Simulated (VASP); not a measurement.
# SiW3 (Im-3m) in VASP: notebook

SiW3 is run at these levels: PBE; tasks: single point.

All numbers are computed with VASP 6.6.1; they aren't measurements. Logs are shortened: lines on timing, memory, paths and dates and some standing lists are left out, and cuts for length are marked.

## 1. The cell of the first run

The structure is cubic, space group Im-3m (No. 229). Conventional cell: a = 5.212 Å, b = 5.212 Å, c = 5.212 Å, α = 90.00°, β = 90.00°, γ = 90.00°. Si (site symmetry m-3m) has 6 W at 2.61 Å within 3.4 Å. W (site symmetry 4/mmm) has 2 Si at 2.61 Å and 4 W at 2.61 Å within 3.4 Å.

## 2. Single point, PBE

INCAR

```
PREC = Accurate ; ENCUT = 500
EDIFF = 1E-6 ; ISMEAR = -1
SIGMA = 0.1 ; LREAL = False
LASPH = True ; NELM = 120
ALGO = Normal ; ISIF = 2
LWAVE = False ; LCHARG = True
GGA = PE ; LELF = True
LVHAR = True ; NBANDS = 31
GGA_COMPAT = False
```

KPOINTS

```
regular mesh
0
Gamma
  3 3 3
```

POSCAR

```
SiW3
1.0
   -2.6061750000      2.6061750000      2.6061750000
    2.6061750000     -2.6061750000      2.6061750000
    2.6061750000      2.6061750000     -2.6061750000
Si W
1 3
Direct
    0.0000000000      0.0000000000      0.0000000000
    0.5000000000      0.5000000000      0.0000000000
    0.5000000000      0.0000000000      0.5000000000
    0.0000000000      0.5000000000      0.5000000000
```

Potentials or basis: VASP PAW PBE potentials, release 64 (Si, W_sv).

On the command line:

```sh
$ cat potpaw_PBE.64/Si/POTCAR potpaw_PBE.64/W_sv/POTCAR > POTCAR
$ mpirun -np 1 vasp_std > vasp.out
```

OUTCAR:

```text
PREC = Accurate
   ENCUT = 500
   EDIFF = 1E-6
   ISMEAR = -1
   LREAL = False
   LASPH = True
   NELM = 120
   ISIF = 2
   GGA = PE

 ion  position               nearest neighbor table
   1  0.000  0.000  0.000-   2 2.61   3 2.61   4 2.61   4 2.61   3 2.61   2 2.61
   2  0.500  0.500  0.000-   1 2.61   3 2.61   4 2.61   3 2.61   4 2.61   1 2.61
   3  0.500  0.000  0.500-   1 2.61   2 2.61   4 2.61   2 2.61   1 2.61   4 2.61
   4  0.000  0.500  0.500-   1 2.61   2 2.61   3 2.61   1 2.61   2 2.61   3 2.61

  LATTYP: Found a body centered cubic cell.
 ALAT       =     5.2123500000

  Lattice vectors:

 A1 = (  -2.6061750000,   2.6061750000,   2.6061750000)
 A2 = (   2.6061750000,  -2.6061750000,   2.6061750000)
 A3 = (   2.6061750000,   2.6061750000,  -2.6061750000)

Analysis of symmetry for initial positions (statically):
=====================================================================
 Subroutine PRICEL returns:
 Original cell was already a primitive cell.

 Routine SETGRP: Setting up the symmetry group for a
 body centered cubic supercell.

 Subroutine GETGRP returns: Found 48 space group operations
 (whereof 48 operations were pure point group operations)
 out of a pool of 48 trial point group operations.

The static configuration has the point symmetry O_h .

Analysis of symmetry for dynamics (positions and initial velocities):
=====================================================================
 Subroutine PRICEL returns:
 Original cell was already a primitive cell.

 Routine SETGRP: Setting up the symmetry group for a
 body centered cubic supercell.

 Subroutine GETGRP returns: Found 48 space group operations
 (whereof 48 operations were pure point group operations)
 out of a pool of 48 trial point group operations.

The dynamic configuration has the point symmetry O_h .

 Subroutine INISYM returns: Found 48 space group operations
 (whereof 48 operations are pure point group operations),
 and found     1 'primitive' translations

----------------------------------------------------------------------------------------

                                     Primitive cell

  volume of cell :      70.8061

  direct lattice vectors                    reciprocal lattice vectors
    -2.606175000  2.606175000  2.606175000     0.000000000  0.191852044  0.191852044
     2.606175000 -2.606175000  2.606175000     0.191852044  0.000000000  0.191852044
     2.606175000  2.606175000 -2.606175000     0.191852044  0.191852044  0.000000000

  length of vectors
     4.514027513  4.514027513  4.514027513     0.271319762  0.271319762  0.271319762

  position of ions in fractional coordinates (direct lattice)
     0.000000000  0.000000000  0.000000000
     0.500000000  0.500000000  0.000000000
     0.500000000  0.000000000  0.500000000
     0.000000000  0.500000000  0.500000000

  ion indices of the primitive-cell ions
   primitive index   ion index
                 1           1
                 2           2
                 3           3
                 4           4

----------------------------------------------------------------------------------------

 KPOINTS: regular mesh

Automatic generation of k-mesh.
 Grid dimensions read from file:
 generate k-points for:    3    3    3

 Generating k-lattice:

  Cartesian coordinates                     Fractional coordinates (reciprocal lattice)
     0.000000000  0.063950681  0.063950681     0.333333333  0.000000000  0.000000000
     0.063950681  0.000000000  0.063950681     0.000000000  0.333333333  0.000000000
     0.063950681  0.063950681  0.000000000     0.000000000  0.000000000  0.333333333

  Length of vectors
     0.090439921  0.090439921  0.090439921

  Shift w.r.t. Gamma in fractional coordinates (k-lattice)
     0.000000000  0.000000000  0.000000000

 Subroutine IBZKPT returns following result:
 ===========================================

 Found      4 irreducible k-points:

 Following reciprocal coordinates:
            Coordinates               Weight
  0.000000  0.000000  0.000000      1.000000
  0.333333  0.000000  0.000000     12.000000
  0.333333  0.333333  0.000000      8.000000
 -0.333333  0.333333  0.333333      6.000000
   k-points           NKPTS =      4   k-points in BZ     NKDIM =      4   number of bands    NBANDS=     31
   number of dos      NEDOS =    301   number of ions     NIONS =      4
   total plane-waves  NPLWV =  46656
   dimension x,y,z NGX =    36 NGY =   36 NGZ =   36
   dimension x,y,z NGXF=    72 NGYF=   72 NGZF=   72
   ions per type =               1   3
   NGX,Y,Z   is equivalent  to a cutoff of  13.26, 13.26, 13.26 a.u.
   NGXF,Y,Z  is equivalent  to a cutoff of  26.52, 26.52, 26.52 a.u.
 SYSTEM =  unknown system
   PREC   = accura    normal or accurate (medium, high low for compatibility)
   ISTART =      0    job   : 0-new  1-cont  2-samecut
   ICHARG =      2    charge: 1-file 2-atom 10-const
   ISPIN  =      1    spin polarized calculation?
   LNONCOLLINEAR =      F non collinear calculations
   LSORBIT =      F    spin-orbit coupling
   LASPH  =      T    aspherical Exc in radial PAW
   ENCUT  =  500.0 eV  36.75 Ry    6.06 a.u.   8.23  8.23  8.23*2*pi/ulx,y,z
   NELM   =    120;   NELMIN=  2; NELMDL= -5     # of ELM steps
   EDIFF  = 0.1E-05   stopping-criterion for ELM
   LREAL  =      F    real-space projection
   EDIFFG = 0.1E-04   stopping-criterion for IOM
   NSW    =      0    number of steps for IOM
   IBRION =     -1    ionic relax: 0-MD 1-quasi-New 2-CG
   NFREE  =      0    steps in history (QN), initial steepest desc. (CG)
   ISIF   =      2    stress and relaxation
   ISYM   =      2    0-nonsym 1-usesym 2-fastsym
   POTIM  = 0.5000    time-step for ionic-motion
   TEBEG  =    0.0;   TEEND  =   0.0 temperature during run
   PSTRESS=    0.0 pullay stress
   NELECT =      46.0000    total number of electrons
   NUPDOWN=      -1.0000    fix difference up-down
   EMIN   =  10.00;   EMAX   =-10.00  energy-range for DOS
   EFERMI =   0.00;   METHOD = LEGACY
   ISMEAR =    -1;   SIGMA  =   0.10  broadening in eV -4-tet -1-fermi 0-gaus
   EFERMI_NEDOS =   21; number of points for ismear=-14 and -15
   IALGO  =     38    algorithm
   IMIX   =      4    mixing-type and parameters
     AMIX     =   0.40;   BMIX     =  1.00
     AMIX_MAG =   1.60;   BMIX_MAG =  1.00
  volume/ion in A,a.u.               =      17.70       119.46
  Fermi-wavevector in a.u.,A,eV,Ry     =   1.417873  2.679391 27.352644  2.010363
  Thomas-Fermi vector in A             =   2.539057
   LORBIT       =      0    0 simple, 1 ext, 2 COOP (PROOUT), +10 PAW based schemes
   GGA     = PE    functional components
   LHFCALC =     F    Hartree Fock is set to
   AEXX    =    0.0000 exact exchange contribution
   IVDW    =     0    specifies the selected vdW correction
   LEPSILON=     F    determine dielectric tensor
   LRPA    =     F    only Hartree local field effects (RPA)
 non-spin polarized calculation
  energy-cutoff  :      500.00
  volume of cell :       70.81
 maximum number of plane-waves:      1865
 NGX is ok and might be reduce to    36

 number of electron      46.0000005 magnetization

 Free energy of the ion-electron system (eV)
  ---------------------------------------------------
  ext. energy  EPLUGINS =         0.00000000
  ---------------------------------------------------
  free energy    TOTEN  =       -39.05986527 eV

  energy without entropy =      -38.86493263  energy(sigma->0) =      -38.96239895

 E-fermi :   9.1000     XC(G=0): -12.2521

 val. band max:        9.0914314042   @ k =  -0.3333   0.3333   0.3333
 cond. band min:       9.1149872890   @ k =   0.3333   0.3333   0.0000
 fundamental gap:      0.0235558848
 Fermi energy:         9.0999967064

 k-point     1 :       0.0000    0.0000    0.0000
  band No.  band energies     occupation
      1     -64.9935      2.00000
      2     -64.8305      2.00000
      3     -64.8305      2.00000
      4     -29.7782      2.00000
      5     -29.7782      2.00000
      6     -29.7782      2.00000
      7     -29.1674      2.00000
      8     -29.1674      2.00000
      9     -29.1674      2.00000
     10     -28.4374      2.00000
     11     -28.4374      2.00000
     12     -28.4374      2.00000
     13      -1.2480      2.00000
     14       4.4042      2.00000
     15       4.4042      2.00000
     16       4.4042      2.00000
     17       4.4731      2.00000
     18       5.1981      2.00000
     19       5.1981      2.00000
     20       8.7933      1.91102
     21       8.7933      1.91102
     22       8.7933      1.91102
     23       9.5042      0.03451
     24       9.5042      0.03451
     25      10.9677      0.00000
     26      10.9677      0.00000
     27      10.9677      0.00000
     28      12.7528      0.00000
     29      12.7528      0.00000
     30      12.7528      0.00000
     31      14.3987      0.00000

 k-point     2 :       0.3333    0.0000    0.0000
  band No.  band energies     occupation
      1     -64.9587      2.00000
      2     -64.8650      2.00000
      3     -64.8311      2.00000
      4     -29.7820      2.00000
      5     -29.4759      2.00000
      6     -29.4617      2.00000
      7     -29.1896      2.00000
      8     -29.1619      2.00000
      9     -29.1528      2.00000
     10     -28.7946      2.00000
     11     -28.7796      2.00000
     12     -28.4438      2.00000
     13       0.0403      2.00000
     14       3.5734      2.00000
     15       4.5430      2.00000
     16       5.3221      2.00000
     17       5.6478      2.00000
     18       5.7296      2.00000
     19       6.2226      2.00000
     20       6.7466      2.00000
     21       7.8463      1.99999
     22       8.7880      1.91543
     23       8.8115      1.89421
     24       9.6690      0.00674
     25       9.9180      0.00056
     26      10.7343      0.00000
     27      11.1932      0.00000
     28      11.5180      0.00000
     29      11.5196      0.00000
     30      12.1925      0.00000
     31      12.2837      0.00000

 k-point     3 :       0.3333    0.3333    0.0000
  band No.  band energies     occupation
      1     -64.9116      2.00000
      2     -64.9116      2.00000
      3     -64.8319      2.00000
      4     -29.4930      2.00000
      5     -29.4742      2.00000
      6     -29.4742      2.00000
      7     -29.1859      2.00000
      8     -29.1308      2.00000
      9     -29.1308      2.00000
     10     -28.8059      2.00000
     11     -28.8059      2.00000
     12     -28.7873      2.00000
     13       1.0776      2.00000
     14       3.7105      2.00000
     15       3.7105      2.00000
     16       4.7625      2.00000
     17       6.6432      2.00000
     18       6.6432      2.00000
     19       6.9337      2.00000
     20       7.5537      2.00000
     21       7.5537      2.00000
     22       7.7385      2.00000
     23       9.0178      1.38928
     24       9.1150      0.92519
     25       9.1150      0.92519
     26       9.5276      0.02742
     27      10.6536      0.00000
     28      10.6536      0.00000
     29      11.6895      0.00000
     30      11.6895      0.00000
     31      12.6615      0.00000

 k-point     4 :      -0.3333    0.3333    0.3333
  band No.  band energies     occupation
      1     -64.9481      2.00000
      2     -64.9109      2.00000
      3     -64.7955      2.00000
      4     -29.8004      2.00000
      5     -29.8004      2.00000
      6     -29.5130      2.00000
      7     -29.1450      2.00000
      8     -29.1450      2.00000
      9     -29.1185      2.00000
     10     -28.7976      2.00000
     11     -28.4442      2.00000
     12     -28.4442      2.00000
     13       0.3867      2.00000
     14       3.5377      2.00000
     15       5.0796      2.00000
     16       5.4302      2.00000
     17       5.4302      2.00000
     18       5.5430      2.00000
     19       5.8259      2.00000
     20       6.6012      2.00000
     21       7.4003      2.00000
     22       7.4003      2.00000
     23       9.0914      1.04280
     24      10.0317      0.00018
     25      10.2404      0.00002
     26      10.2404      0.00002
     27      10.3591      0.00001
     28      11.9059      0.00000
     29      11.9059      0.00000
     30      12.5874      0.00000
     31      13.1755      0.00000

------------------------ aborting loop because EDIFF is reached ----------------------------------------

  FORCE on cell =-STRESS in cart. coord.  units (eV):
  Direction    XX          YY          ZZ          XY          YZ          ZX
  --------------------------------------------------------------------------------------
  -------------------------------------------------------------------------------------
  Total       -1.0442670     -1.0442670     -1.0442670     -0.0000000     -0.0000000      0.0000000
  in kB      -23.6293298    -23.6293298    -23.6293298     -0.0000000     -0.0000000      0.0000000
  external PRESSURE =     -23.6293298 kB  Pullay stress =       0.0000000 kB

 VOLUME and BASIS-vectors are now :
 -----------------------------------------------------------------------------
  energy-cutoff  :      500.00
  volume of cell :       70.81
      direct lattice vectors                 reciprocal lattice vectors
    -2.606175000  2.606175000  2.606175000     0.000000000  0.191852044  0.191852044
     2.606175000 -2.606175000  2.606175000     0.191852044  0.000000000  0.191852044
     2.606175000  2.606175000 -2.606175000     0.191852044  0.191852044  0.000000000

 POSITION                                       TOTAL-FORCE (eV/Angst)
 -----------------------------------------------------------------------------------
      0.00000      0.00000      0.00000         0.000000      0.000000      0.000000
      0.00000      0.00000      2.60617        -0.000000      0.000000     -0.000000
      0.00000      2.60617      0.00000         0.000000     -0.000000      0.000000
      2.60617      0.00000      0.00000        -0.000000      0.000000      0.000000
 -----------------------------------------------------------------------------------
    total drift:                                0.000000      0.000000     -0.000000

  FREE ENERGIE OF THE ION-ELECTRON SYSTEM (eV)
  ---------------------------------------------------
  free  energy   TOTEN  =       -39.0598652700 eV

  energy  without entropy=      -38.8649326330  energy(sigma->0) =      -38.96239895
```

Run time: 22 s. Hardware: 1 thread of Intel Xeon Platinum 8259CL at 2.50GHz (Skylake/Cascade Lake), shared host; peak memory 0.2 GiB.

What came out:

| Quantity | Value |
| --- | --- |
| Free energy | -39.0599 eV |
| Pressure | -2.4 GPa |
| Band gap on the k mesh | zero (bands 23 and 24 overlap by 0.39 eV) |

Caveat: the k points lie up to 0.57 Å⁻¹ apart; spin-orbit coupling is left out, which moves the levels of the heavy elements.

## 3. Single point, PBE

INCAR

```
SYSTEM = SiW3
ALGO = Normal
EDIFF = 1E-6
ENCUT = 500
GGA = PE
GGA_COMPAT = .False.
ISIF = 2
ISMEAR = -1
LASPH = .True.
LCHARG = .False.
LREAL = .False.
LWAVE = .False.
NBANDS = 31
NELM = 120
PREC = Accurate
SIGMA = 0.1
```

KPOINTS

```
k-points
0
Gamma
  4 4 4
  0 0 0
```

POSCAR is that of step 2.

Potentials or basis: VASP PAW PBE potentials, release 64 (Si, W_sv).

On the command line:

```sh
$ cat potpaw_PBE.64/Si/POTCAR potpaw_PBE.64/W_sv/POTCAR > POTCAR
$ mpirun -np 1 vasp_std > vasp.out
```

Run time: 32 s. Hardware: 1 thread of Intel Xeon Platinum 8259CL at 2.50GHz (Skylake/Cascade Lake), shared host; peak memory 0.2 GiB.

The run converged. Its results:

```yaml
Free_energy: -38.8395 eV
Pressure: 1.9 GPa
Band_gap_on_the_k_mesh: zero (bands 23 and 24 overlap by 0.96 eV)
```

Levels at points of the mesh, in eV from the Fermi level:
```csv
k point,band 19,band 20,band 21,band 22,band 23,band 24,band 25,band 26
"(0.00, 0.00, 0.00)",-3.62,-0.34,-0.34,-0.34,0.46,0.46,2.02,2.02
"(0.50, 0.00, 0.00)",-1.70,-1.59,-0.93,-0.37,-0.27,-0.22,-0.10,0.87
"(0.50, 0.50, 0.50)",-2.89,-2.70,-2.70,-2.70,0.04,0.04,1.23,1.23
```

Caveat: the k points lie up to 0.43 Å⁻¹ apart, too coarse for converged energies and pressures of a metal; spin-orbit coupling is left out, which moves the levels of the heavy elements.

The gap in the log of VASP goes by the Fermi energy; the results here count the filled bands.